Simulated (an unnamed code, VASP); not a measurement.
# Two plane-wave programs on CsH

Contents of POSCAR:

```
CsH
1.0
    0.0000000000      3.4776987439      3.5352038094
    3.4776987439      0.0000000000      3.5352038094
    3.4776987439      3.4776987439      0.0000000000
Cs H
1 1
Direct
    0.0000000000      0.0000000000      0.0000000000
    0.2500000000      0.2500000000      0.2500000000
```

The input INCAR.step1:

```
SYSTEM = CsH
PREC     = Accurate       ! precision mode
ENCUT    = 520            ! plane-wave cutoff, eV
EDIFF    = 1E-5           ! SCF threshold, eV
ISMEAR   = 0              ! smearing method
SIGMA    = 0.01           ! smearing width, eV
LREAL    = .False.        ! projectors in reciprocal space
LASPH    = .True.         ! aspherical terms in the spheres
NELM     = 80             ! most SCF steps
ALGO     = Normal         ! electronic algorithm
ISIF     = 2              ! what is computed and relaxed
LWAVE    = .True.         ! write WAVECAR
LCHARG   = .False.        ! write CHGCAR
GGA      = PE             ! functional
NBANDS   = 12             ! bands
```

The input INCAR.step2:

```
SYSTEM = CsH
PREC     = Accurate       ! precision mode
ENCUT    = 520            ! plane-wave cutoff, eV
EDIFF    = 1E-7           ! SCF threshold, eV
ISMEAR   = 0              ! smearing method
SIGMA    = 0.01           ! smearing width, eV
LREAL    = .False.        ! projectors in reciprocal space
LASPH    = .True.         ! aspherical terms in the spheres
NELM     = 80             ! most SCF steps
ALGO     = Normal         ! electronic algorithm
ISIF     = 2              ! what is computed and relaxed
LWAVE    = .False.        ! write WAVECAR
LCHARG   = .False.        ! write CHGCAR
GGA      = PE             ! functional
LHFCALC  = .True.         ! exact exchange
HFSCREEN = 0.2079         ! screening, 1/A
PRECFOCK = Normal       
ISTART   = 1            
NBANDS   = 12             ! bands
```

The input KPOINTS:

```
Automatic mesh
0
Gamma
  4 4 4
  0 0 0
```

Input for the unnamed code:

```yaml
crystal:
  lattice:
    - [0.0, 3.4776987439, 3.5352038094]
    - [3.4776987439, 0.0, 3.5352038094]
    - [3.4776987439, 3.4776987439, 0.0]
  atoms:
    - { symbol: Cs, position: [0.0, 0.0, 0.0] }
    - { symbol: H, position: [0.25, 0.25, 0.25] }
kpoints:
  mp_grid: { grid: [4, 4, 4] }
  band_path:
    path:
      - [0.0, 0.0, 0.0]
      - [-0.5, -0.5, 0.0]
      - [-0.375, -0.375, 0.25]
      - [-0.375, 0.0, 0.375]
      - [0.0, 0.0, 0.5]
      - [-0.5, -0.25, 0.25]
      - [0.270833, -0.5, -0.229167]
    npoints: 1
hamiltonian:
  xc: hse06
scf:
  occupations: { method: fixed }
  n_extra_bands: 4
output:
  forces: true
  stress: true
  eigenvalues: true
```

Change from the starting cell: epitaxial_xy strain -0.5%.

Alike in both runs: task single point; functional HSE06; k mesh 4 × 4 × 4; no spin polarisation.

|  | VASP | unnamed code |
| --- | --- | --- |
| version | VASP 6.6.1 | unnamed code |
| potentials or method | VASP PAW PBE potentials, release 64 (Cs_sv, H) | plane waves, PAW |
| plane-wave cutoff (eV) | 520 | 420 |
| occupations | gaussian, width 0.01 eV | fixed |
| valence electrons in the cell | 10 | 10 |

```tsv
	VASP	unnamed code	unnamed code less VASP
gap on the k mesh at the Fermi level (eV)	3.77	3.77	+0.001
pressure (GPa)	0.0	0.0	+0.02
```

The unnamed code's warnings: stress exchange threshold loose, stress scf threshold loose.

Spin-orbit coupling is off throughout.

Time and hardware:

|  | unnamed code | VASP |
| --- | --- | --- |
| wall time | 34 s | not given |
| run on | 2 threads | 1 core |
| processor | Intel Xeon Platinum 8375C (Ice Lake) | Intel Xeon 6975P-C (Granite Rapids) |
| launch command | `dft run input.yaml --threads 2 --pin off --max-ram 2211MiB --backend cpu --events-out ev --progress --plain --runs-dir out` | `mpirun -np 1 vasp_std > vasp.out` |

Each run was timed once on a shared host, so it is rough. A run may also have computed things that aren't shown. The unnamed code was a development build.
